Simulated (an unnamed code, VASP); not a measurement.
Li2CaO2 in VASP and in the unnamed code

```
Li Ca O
1.0
     3.35970    0.00000    0.00000
    -1.67985    2.90959    0.00000
     0.00000    0.00000    5.47177
Li Ca O
2 1 2
Direct
  0.33333 0.66667 0.88395
  0.66667 0.33333 0.11605
  0.00000 0.00000 0.50000
  0.33333 0.66667 0.24373
  0.66667 0.33333 0.75627
```

Alike in both runs: functional PBE; k mesh 6 × 6 × 2; occupations gaussian, width 0.1 eV; no spin polarisation.

The unnamed code relaxed the structure, and its values are those at the end. VASP's run is a single point on that final structure, the one shown.

|  | VASP | unnamed code |
| --- | --- | --- |
| version | VASP 6.6.1 | unnamed code |
| potentials or method | VASP PAW PBE potentials, release 64 (Li_sv, Ca_sv, O) | scalar-relativistic, plane waves, PAW |
| plane-wave cutoff (eV) | 520 | 420 |
| valence electrons in the cell | 28 | 28 |

The unnamed code gave:

- gap on the k mesh at the Fermi level (eV): 4.67
- least direct gap on the mesh (eV): 4.87
- rms of the force components (eV/Å): 0.002

Task: What did VASP give for the same quantities?

Result: gap on the k mesh at the Fermi level (eV): 4.65; least direct gap on the mesh (eV): 4.86; rms of the force components (eV/Å): 0.011.

The functional is the same, so the differences come from potentials, cutoffs and numerics.

The k mesh is coarse, so the values compare programs but aren't converged. Noted on VASP's run: the cutoff is under 1.25 times that of the potentials, so the pressure is a little rough.

How long it took:

- unnamed code: 24 s of wall time on 1 thread of an Arm Neoverse V2, started by `dft run input.yaml --threads 1 --pin off --max-ram 2048MiB --backend cpu --events-out ev --progress --plain --runs-dir out`.

Each time is that of a single run on a host shared with other jobs, which can slow it. The unnamed code's time covers its whole relaxation, of 16 steps. The unnamed code was a development build.
